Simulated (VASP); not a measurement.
Here is a VASP 6.6.1 calculation.

File INCAR:

```
PREC     = Accurate       # precision mode
ENCUT    = 600            # plane-wave cutoff, eV
EDIFF    = 1E-6           # SCF threshold, eV
ISMEAR   = 0              # smearing method
SIGMA    = 0.2            # smearing width, eV
LREAL    = False          # projectors in reciprocal space
LASPH    = True           # aspherical terms in the spheres
NELM     = 120            # most SCF steps
ALGO     = Normal         # electronic algorithm
ISIF     = 2              # what is computed and relaxed
LWAVE    = False          # write WAVECAR
LCHARG   = False          # write CHGCAR
GGA      = PE             # functional
NBANDS   = 29             # bands
GGA_COMPAT= False
```

KPOINTS

```
Automatic mesh
0
Gamma
  5 5 5
```

Contents of POSCAR:

```
Ta2B2C3
1.0
   -2.1935469506      2.1935469506      4.2232308837
    2.1935469506     -2.1935469506      4.2232308837
    2.1935469506      2.1935469506     -4.2232308837
Ta B C
2 2 3
Direct
    0.9444766494      0.4444766494      0.5000000000
    0.4444766494      0.9444766494      0.5000000000
    0.8422610620      0.8422610620      0.0000000000
    0.0487054656      0.0487054656      0.0000000000
    0.1945022746      0.6945022746      0.5000000000
    0.6945022746      0.1945022746      0.5000000000
    0.4463800844      0.4463800844      0.0000000000
```

Potentials or basis: VASP PAW PBE potentials, release 64 (Ta_pv, B, C).

Run with:

```console
$ cat potpaw_PBE.64/Ta_pv/POTCAR potpaw_PBE.64/B/POTCAR potpaw_PBE.64/C/POTCAR > POTCAR
$ mpirun -np 1 vasp_std > vasp.out
```

Problem. What does it give for the largest force?

Solution. 0.027 eV/Å.

Problem. Predict the pressure.

Solution. 0.2 GPa.

Problem. What does it give for the band gap on the k mesh?

Solution. Zero (bands 20 and 21 overlap by 0.45 eV).

Stress tensor (GPa, compression positive):
```
0.14 0.00 0.00
0.00 0.14 0.00
0.00 0.00 0.23
```

Caveat: spin-orbit coupling is left out, which moves the levels of the heavy elements.

Time and hardware: the PBE single point behind this (7 atoms in its input) took 88 s on one MPI rank of Intel Xeon 8481C. The host was shared with other jobs.
